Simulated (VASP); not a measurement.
# CrPb7S8 (Fm-3m) in VASP: single point with PBEsol

Aim: the single point of CrPb7S8 with PBEsol.

Program: VASP 6.6.1. These are calculated values, not measurements. Logs are shortened: lines on timing, memory, paths and dates and some standing lists are left out, and cuts for length are marked.

### 1 The cell of the first run

It takes space group Fm-3m (No. 225, cubic). Conventional cell: a = 11.847 Å, b = 11.847 Å, c = 11.847 Å, α = 90.00°, β = 90.00°, γ = 90.00°. Cr (site symmetry m-3m) has 6 S at 2.81 Å within 3.7 Å. Within 3.9 Å of Pb (site symmetry mmm) lie 6 S at 2.96 to 2.97 Å. Pb (site symmetry m-3m) has 6 S at 3.12 Å within 4.1 Å. S (site symmetry -43m) has 6 Pb at 2.96 Å within 3.9 Å. S (site symmetry 4mm) has 1 Cr at 2.81 Å and 5 Pb at 2.97 to 3.12 Å within 3.7 Å.

### 2 Single point, PBEsol

Contents of INCAR:

```
SYSTEM = CrPb7S8
PREC = Accurate
ENCUT = 520
EDIFF = 1E-6
ISMEAR = 0
SIGMA = 0.05
LREAL = Auto
LASPH = .TRUE.
NELM = 60
ALGO = Normal
ISIF = 2
LWAVE = .FALSE.
LCHARG = .FALSE.
GGA = PS
NBANDS = 93
```

Contents of KPOINTS:

```
regular mesh
0
G
  3 3 3
  0 0 0
```

Contents of POSCAR:

```
CrPb7S8
1.0
    0.0000000000      5.9237000000      5.9237000000
    5.9237000000      0.0000000000      5.9237000000
    5.9237000000      5.9237000000      0.0000000000
Cr Pb S
1 7 8
Direct
    0.0000000000      0.0000000000      1.0000000000
    0.0000000000      0.0000000000      0.5000000000
    0.0000000000      0.5000000000      0.0000000000
    0.0000000000      0.5000000000      0.5000000000
    0.5000000000      0.0000000000      0.0000000000
    0.5000000000      0.0000000000      0.5000000000
    0.5000000000      0.5000000000      0.0000000000
    0.5000000000      0.5000000000      0.5000000000
    0.2500000000      0.2500000000      0.2500000000
    0.2368516804      0.2368516804      0.7631483196
    0.2368516804      0.7631483196      0.2368516804
    0.2368516804      0.7631483196      0.7631483196
    0.7631483196      0.2368516804      0.2368516804
    0.7631483196      0.2368516804      0.7631483196
    0.7631483196      0.7631483196      0.2368516804
    0.7500000000      0.7500000000      0.7500000000
```

Potentials or basis: VASP PAW PBE potentials, release 64 (Cr_pv, Pb_d, S).

Launch:

```sh
$ cat potpaw_PBE.64/Cr_pv/POTCAR potpaw_PBE.64/Pb_d/POTCAR potpaw_PBE.64/S/POTCAR > POTCAR
$ mpirun -np 1 vasp_std > vasp.out
```

OUTCAR:

```text
SYSTEM = CrPb7S8
   PREC = Accurate
   ENCUT = 520
   EDIFF = 1E-6
   ISMEAR = 0
   LREAL = Auto
   LASPH = .TRUE.
   NELM = 60
   ISIF = 2
   GGA = PS

 ion  position               nearest neighbor table
   1  0.000  0.000  0.000-  10 2.81  11 2.81  12 2.81  13 2.81  14 2.81  15 2.81
   2  0.000  0.000  0.500-   9 2.96  16 2.96  12 2.97  13 2.97  14 2.97  11 2.97
   3  0.000  0.500  0.000-   9 2.96  16 2.96  12 2.97  13 2.97  15 2.97  10 2.97
   4  0.000  0.500  0.500-   9 2.96  16 2.96  11 2.97  14 2.97  15 2.97  10 2.97
   5  0.500  0.000  0.000-   9 2.96  16 2.96  11 2.97  14 2.97  15 2.97  10 2.97
   6  0.500  0.000  0.500-   9 2.96  16 2.96  12 2.97  13 2.97  15 2.97  10 2.97
[... 8 lines left out ...]
  15  0.763  0.763  0.237-   1 2.81   3 2.97   4 2.97   5 2.97   6 2.97   8 3.12
  16  0.750  0.750  0.750-   2 2.96   3 2.96   4 2.96   5 2.96   6 2.96   7 2.96

  LATTYP: Found a face centered cubic cell.
 ALAT       =    11.8474000000

  Lattice vectors:

 A1 = (   0.0000000000,   5.9237000000,   5.9237000000)
 A2 = (   5.9237000000,   0.0000000000,   5.9237000000)
 A3 = (   5.9237000000,   5.9237000000,   0.0000000000)

Analysis of symmetry for initial positions (statically):
=====================================================================
 Subroutine PRICEL returns:
 Original cell was already a primitive cell.

 Routine SETGRP: Setting up the symmetry group for a
 face centered cubic supercell.

 Subroutine GETGRP returns: Found 48 space group operations
 (whereof 48 operations were pure point group operations)
 out of a pool of 48 trial point group operations.

The static configuration has the point symmetry O_h .

Analysis of symmetry for dynamics (positions and initial velocities):
=====================================================================
 Subroutine PRICEL returns:
 Original cell was already a primitive cell.

 Routine SETGRP: Setting up the symmetry group for a
 face centered cubic supercell.

 Subroutine GETGRP returns: Found 48 space group operations
 (whereof 48 operations were pure point group operations)
 out of a pool of 48 trial point group operations.

The dynamic configuration has the point symmetry O_h .

 Subroutine INISYM returns: Found 48 space group operations
 (whereof 48 operations are pure point group operations),
 and found     1 'primitive' translations

----------------------------------------------------------------------------------------

                                     Primitive cell

[... 103 lines left out ...]
   ISIF   =      2    stress and relaxation
   ISYM   =      2    0-nonsym 1-usesym 2-fastsym
   POTIM  = 0.5000    time-step for ionic-motion
   TEBEG  =    0.0;   TEEND  =   0.0 temperature during run
   PSTRESS=    0.0 pullay stress
   NELECT =     158.0000    total number of electrons
   NUPDOWN=      -1.0000    fix difference up-down
   EMIN   =  10.00;   EMAX   =-10.00  energy-range for DOS
   EFERMI =   0.00;   METHOD = LEGACY
   ISMEAR =     0;   SIGMA  =   0.05  broadening in eV -4-tet -1-fermi 0-gaus
   EFERMI_NEDOS =   21; number of points for ismear=-14 and -15
   IALGO  =     38    algorithm
   IMIX   =      4    mixing-type and parameters
     AMIX     =   0.40;   BMIX     =  1.00
     AMIX_MAG =   1.60;   BMIX_MAG =  1.00
  volume/ion in A,a.u.               =      25.98       175.34
  Fermi-wavevector in a.u.,A,eV,Ry     =   1.185835  2.240903 19.132565  1.406204
  Thomas-Fermi vector in A             =   2.322020
   LORBIT       =      0    0 simple, 1 ext, 2 COOP (PROOUT), +10 PAW based schemes
   GGA     = PS    functional components
   LHFCALC =     F    Hartree Fock is set to
   AEXX    =    0.0000 exact exchange contribution
   IVDW    =     0    specifies the selected vdW correction
   LEPSILON=     F    determine dielectric tensor
   LRPA    =     F    only Hartree local field effects (RPA)
 non-spin polarized calculation
 Gauss-broadening in eV      SIGMA  =   0.05
  energy-cutoff  :      520.00
  volume of cell :      415.73
 maximum number of plane-waves:     11206
 NGX is ok and might be reduce to    64
   NGX = 31   NGY = 31   NGZ = 31

 number of electron     157.9999977 magnetization

 Free energy of the ion-electron system (eV)
  ---------------------------------------------------
  ext. energy  EPLUGINS =         0.00000000
  ---------------------------------------------------
  free energy    TOTEN  =       -77.57705097 eV

  energy without entropy =      -77.51269987  energy(sigma->0) =      -77.54487542

 E-fermi :   5.8565     XC(G=0):  -9.8226

 val. band max:        5.8526011209   @ k =  -0.3333   0.3333   0.0000
 cond. band min:       5.8615432107   @ k =   0.0000   0.0000   0.0000
 fundamental gap:      0.0089420898
 Fermi energy:         5.8564859667

 k-point     1 :       0.0000    0.0000    0.0000
  band No.  band energies     occupation
      1     -37.1133      2.00000
      2     -37.1132      2.00000
      3     -37.1132      2.00000
      4     -12.0417      2.00000
      5     -12.0417      2.00000
      6     -12.0277      2.00000
[... 365 lines left out ...]
     90       7.8571      0.00000
     91       8.2327      0.00000
 [bands above 91 left out]

------------------------ aborting loop because EDIFF is reached ----------------------------------------

  FORCE on cell =-STRESS in cart. coord.  units (eV):
  Direction    XX          YY          ZZ          XY          YZ          ZX
  --------------------------------------------------------------------------------------
  -------------------------------------------------------------------------------------
  Total      -11.5361261    -11.5361261    -11.5361261     -0.0000000      0.0000000      0.0000000
  in kB      -44.4591764    -44.4591764    -44.4591764     -0.0000000      0.0000000      0.0000000
  external PRESSURE =     -44.4591764 kB  Pullay stress =       0.0000000 kB

 VOLUME and BASIS-vectors are now :
 -----------------------------------------------------------------------------
  energy-cutoff  :      520.00
  volume of cell :      415.73
      direct lattice vectors                 reciprocal lattice vectors
     0.000000000  5.923700000  5.923700000    -0.084406705  0.084406705  0.084406705
     5.923700000  0.000000000  5.923700000     0.084406705 -0.084406705  0.084406705
     5.923700000  5.923700000  0.000000000     0.084406705  0.084406705 -0.084406705

 POSITION                                       TOTAL-FORCE (eV/Angst)
 -----------------------------------------------------------------------------------
      0.00000      0.00000      0.00000        -0.000000      0.000000     -0.000000
      2.96185      2.96185      0.00000        -0.000000      0.000000      0.000000
      2.96185      0.00000      2.96185        -0.000000      0.000000      0.000000
      5.92370      2.96185      2.96185        -0.000000     -0.000000      0.000000
      0.00000      2.96185      2.96185        -0.000000      0.000000      0.000000
      2.96185      5.92370      2.96185        -0.000000      0.000000     -0.000000
[... 8 lines left out ...]
      5.92370      5.92370      9.04132        -0.000000      0.000000      0.551268
      8.88555      8.88555      8.88555        -0.000000      0.000000      0.000000
 -----------------------------------------------------------------------------------
    total drift:                                0.000000      0.000000      0.000000

  FREE ENERGIE OF THE ION-ELECTRON SYSTEM (eV)
  ---------------------------------------------------
  free  energy   TOTEN  =       -77.5770509668 eV

  energy  without entropy=      -77.5126998693  energy(sigma->0) =      -77.54487542
```

OSZICAR:

```text
N       E                     dE             d eps       ncg     rms          rms(c)
DAV:   1     0.197993282790E+04    0.19799E+04   -0.71076E+04   744   0.181E+03
DAV:   2     0.259278033230E+03   -0.17207E+04   -0.16792E+04   744   0.512E+02
DAV:   3    -0.517976540818E+02   -0.31108E+03   -0.29059E+03   980   0.235E+02
[... 11 lines left out ...]
DAV:  15    -0.775772152806E+02   -0.15811E-03   -0.11944E-03   912   0.143E-01    0.238E-01
DAV:  16    -0.775770522456E+02    0.16304E-03   -0.25628E-04   832   0.604E-02    0.768E-02
DAV:  17    -0.775770672217E+02   -0.14976E-04   -0.93063E-05   960   0.368E-02    0.819E-02
DAV:  18    -0.775770511233E+02    0.16098E-04   -0.24301E-05   848   0.175E-02    0.137E-02
DAV:  19    -0.775770509668E+02    0.15659E-06   -0.79120E-06   832   0.102E-02
   1 F= -.77577051E+02 E0= -.77544875E+02  d E =-.643511E-01
```

Run time: 4.2 min. Hardware: 1 thread of Intel Xeon 6975P-C (Granite Rapids), shared host; peak memory 0.59 GiB.

Results:

```
Free energy            : -77.5771 eV
Pressure               : -4.4 GPa
Largest force          : 0.551 eV/Å
Band gap on the k mesh : zero (band 79 reaches 5.86 eV, above the bottom of band 80 at 5.84 eV)
```

Forces in eV/Å, atoms in the order of the input:
```
Cr   0.000  0.000  0.000
Pb   0.000  0.000  0.000
Pb   0.000  0.000  0.000
Pb   0.000  0.000  0.000
Pb   0.000  0.000  0.000
Pb   0.000  0.000  0.000
Pb   0.000  0.000  0.000
Pb   0.000  0.000  0.000
S    0.000  0.000  0.000
S    0.000  0.000 -0.551
S    0.000 -0.551  0.000
S    0.551  0.000  0.000
S   -0.551  0.000  0.000
S    0.000  0.551  0.000
S    0.000  0.000  0.551
S    0.000  0.000  0.000
```

Levels at points of the mesh, in eV from the Fermi level:
```tsv
k point	band 75	band 76	band 77	band 78	band 79	band 80	band 81	band 82	band 83	band 84
(0.00, 0.00, 0.00)	-0.83	-0.83	-0.83	-0.16	0.01	0.01	0.01	0.26	0.26	0.26
```

Caveat: the PAW data sets were made with another functional, which shifts forces and pressure a little; spin-orbit coupling is left out, which moves the levels of the heavy elements; the run has no spin polarisation.
